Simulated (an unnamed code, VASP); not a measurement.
# Two plane-wave programs on SbTe2I

```
CELL_PARAMETERS angstrom
5.53623 0.00000 0.00000
-2.76811 4.79451 0.00000
0.00000 0.00000 6.10219
ATOMIC_POSITIONS crystal
Sb 0.00000 0.00000 0.00000
Te 0.33333 0.66667 0.00000
Te 0.66667 0.33333 0.00000
I 0.00000 0.00000 0.50000
```

Alike in both runs: functional PBE; k mesh 12 × 12 × 8; occupations gaussian, width 0.1 eV; no spin polarisation.

The unnamed code relaxed the structure, and its values are those at the end. VASP's run is a single point on that final structure, the one shown.

|  | VASP | unnamed code |
| --- | --- | --- |
| version | VASP 6.6.1 | unnamed code |
| potentials or method | VASP PAW PBE potentials, release 64 (Sb, Te, I) | scalar-relativistic, plane waves, PAW |
| plane-wave cutoff (eV) | 520 | 420 |
| valence electrons in the cell | 24 | 64 |

```csv
,VASP,unnamed code,unnamed code less VASP
gap on the k mesh at the Fermi level (eV),none,none,-
pressure (GPa),-0.1,0.0,+0.06
```

A gap of «none» marks a metal or a gap that the smearing closes. The functional is the same, so the differences come from potentials, cutoffs and numerics. VASP's potentials hold 24 valence electrons a cell and the unnamed code's 64, so a difference there can come from the potentials and not from the codes.

Neither program's run includes spin-orbit coupling.

Cost of the runs:

|  | unnamed code | VASP |
| --- | --- | --- |
| wall time | 107 s | not given |
| run on | 1 thread | 1 core |
| processor | Arm Neoverse V2 | Intel Xeon Platinum 8259CL (Skylake/Cascade Lake) |
| launch command | `dft run input.yaml --threads 1 --pin off --max-ram 2048MiB --backend cpu --events-out ev --progress --plain --runs-dir out` | `mpirun -np 1 vasp_std > vasp.out` |

Each run was timed once on a shared host, so it is rough. The unnamed code's time covers its whole relaxation, of 4 steps. The unnamed code was a development build. These times show the scale of the cost.
